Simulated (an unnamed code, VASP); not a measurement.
**K2Ni in VASP and in the unnamed code**

Contents of INCAR:

```
PREC = Accurate
ENCUT = 600
EDIFF = 1E-6
ISMEAR = 0
SIGMA = 0.1
LREAL = F
LASPH = T
NELM = 100
ALGO = Normal
ISIF = 3
LWAVE = F
LCHARG = F
GGA = PE
IBRION = 2
NSW = 100
EDIFFG = -0.005
```

Contents of KPOINTS:

```
Automatic mesh
0
Gamma
  10 10 10
```

POSCAR

```
K2Ni
1.0
    0.0000000000      3.7144851951      3.7144851951
    3.7144851951      0.0000000000      3.7144851951
    3.7144851951      3.7144851951      0.0000000000
K Ni
2 1
Direct
    0.7500000000      0.7500000000      0.7500000000
    0.2500000000      0.2500000000      0.2500000000
    0.0000000000      0.0000000000      0.0000000000
```

Input for the unnamed code:

```yaml
crystal:
  lattice:
    - [0.0, 3.7144851951, 3.7144851951]
    - [3.7144851951, 0.0, 3.7144851951]
    - [3.7144851951, 3.7144851951, 0.0]
  atoms:
    - { symbol: K, position: [0.75, 0.75, 0.75] }
    - { symbol: K, position: [0.25, 0.25, 0.25] }
    - { symbol: Ni, position: [0.0, 0.0, 0.0] }
basis:
  ecutwfc: 420
kpoints:
  mp_grid: { grid: [10, 10, 10] }
hamiltonian:
  xc: pbe
scf:
  occupations: { method: gaussian, width: 0.1 }
output:
  forces: true
  stress: true
  eigenvalues: true
relax:
  adjacent_minimum: "off"
  f_tol: 0.005
  max_steps: 80
  cell: { stress_tol: 0.05 }
```

Alike in both runs: task relaxation of cell and atoms; functional PBE; k mesh 10 × 10 × 10; occupations gaussian, width 0.1 eV; no spin polarisation.

|  | VASP | unnamed code |
| --- | --- | --- |
| version | VASP 6.6.1 | unnamed code |
| potentials or method | VASP PAW PBE potentials, release 64 (K_sv, Ni), cutoff 600 eV | scalar-relativistic, plane waves, PAW |
| valence electrons in the cell | 28 | 36 |

|  | VASP | unnamed code | unnamed code less VASP |
| --- | --- | --- | --- |
| gap on the k mesh at the Fermi level, each at its own relaxed structure (eV) | none | none | - |
| relaxed volume (Å³/atom) | 40.02 | 39.90 | -0.116 |
| relaxed cell length with the largest relative difference (Å) | 5.537 | 5.532 | -0.0054 |

A gap of «none» marks a metal or a gap that the smearing closes. VASP's potentials hold 28 valence electrons a cell and the unnamed code's 36, so a difference there can come from the potentials and not from the codes.

Noted on VASP's run: the volume moved by over 15 %.
